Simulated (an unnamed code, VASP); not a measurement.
# Be3ZnSe4 in VASP and in the unnamed code

```xyz
8
Lattice="5.3200 0.0000 0.0000 0.0000 5.3200 0.0000 0.0000 0.0000 5.3200" Properties=species:S:1:pos:R:3 pbc="T T T"
Be    2.6600    0.0000    0.0000
Be    0.0000    0.0000    2.6600
Be    0.0000    2.6600    0.0000
Zn    2.6600    2.6600    2.6600
Se    4.0579    1.2621    4.0579
Se    4.0579    4.0579    1.2621
Se    1.2621    1.2621    1.2621
Se    1.2621    4.0579    4.0579
```

Alike in both runs: functional PBE; k mesh 4 × 4 × 4; occupations gaussian, width 0.02 eV; no spin polarisation.

The unnamed code relaxed the structure, and its values are those at the end. VASP's run is a single point on that final structure, the one shown.

```csv
,VASP,unnamed code
version,VASP 6.6.1,unnamed code
potentials or method,"VASP PAW PBE potentials, release 64 (Be, Zn, Se)","scalar-relativistic, plane waves, PAW"
plane-wave cutoff (eV),520,420
valence electrons in the cell,42,82
```

```csv
,VASP,unnamed code,unnamed code less VASP
gap on the k mesh at the Fermi level (eV),2.75,2.75,+0.008
least direct gap on the mesh (eV),2.75,2.75,+0.008
pressure (GPa),0.2,0.0,-0.19
rms of the force components (eV/Å),0.007,0.002,-0.0050
```

With one functional, cell and mesh, what is left measures potentials, basis and numerics. VASP's potentials hold 42 valence electrons a cell and the unnamed code's 82, so a difference there can come from the potentials and not from the codes.

Time and hardware:

|  | VASP | unnamed code |
| --- | --- | --- |
| wall time | not given | 6.7 s |
| run on | 1 core | 1 thread |
| processor | AMD EPYC 7R13 (Zen 3) | Intel Xeon 6975P-C (Granite Rapids) |
| launch command | `mpirun -np 1 vasp_std > vasp.out` | `dft run input.yaml --threads 1 --pin off --max-ram 2560MiB --backend cpu --events-out ev --progress --plain --runs-dir out` |

Each time is that of a single run on a host shared with other jobs, which can slow it. The unnamed code's time covers its whole relaxation, of 2 steps. The unnamed code was a development build.
